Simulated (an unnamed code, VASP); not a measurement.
**One calculation of P, two programs**

```xyz
4
Lattice="1.6477 -5.4650 0.0000 1.6477 5.4650 0.0000 0.0000 0.0000 4.5436" Properties=species:S:1:pos:R:3 pbc="T T T"
P     1.6477    1.0477    4.1401
P     1.6477   -1.0477    0.4035
P     1.6477    4.4173    1.8683
P     1.6477   -4.4173    2.6754
```

Alike in both runs: task electric field gradients; functional LDA; k mesh 13 × 13 × 9; occupations fermi-dirac, width 0.03 eV; no spin polarisation.

```csv
,VASP,unnamed code
version,VASP 6.6.1,unnamed code
potentials or method,"VASP PAW LDA potentials, release 64 (P), cutoff 520 eV","all-electron PAW with datasets made for the crystal, scalar-relativistic"
```

|  | VASP | unnamed code | unnamed code less VASP |
| --- | --- | --- | --- |
| pressure (GPa) | -2.4 | -2.1 | +0.30 |
| traceless stress, the component that is largest in VASP (GPa) | -0.70 | -0.68 | +0.022 |
| rms of the force components (eV/Å) | 0.090 | 0.114 | +0.0238 |
| size of Vzz on the site where it differs most (V/Å²) | 75.8 | 77.8 | +1.98 |

LDA's correlation is that of Perdew and Zunger in VASP and of Perdew and Wang (1992) in the unnamed code. Atom by atom the forces differ by 0.026 eV/Å (rms over components). The unnamed code ran all-electron here, and VASP with PAW potentials.

How long it took:

- unnamed code: 40 s of wall time on 1 thread (processor not recorded), started by `dft run input.yaml --threads 1 --pin off --max-ram 4096MiB --backend cpu --events-out ev --progress --plain --runs-dir out`.

Each time is that of a single run on a shared host, so it is rough. A time includes anything else that the run computed. The unnamed code was a development build. These times show the scale of the cost.
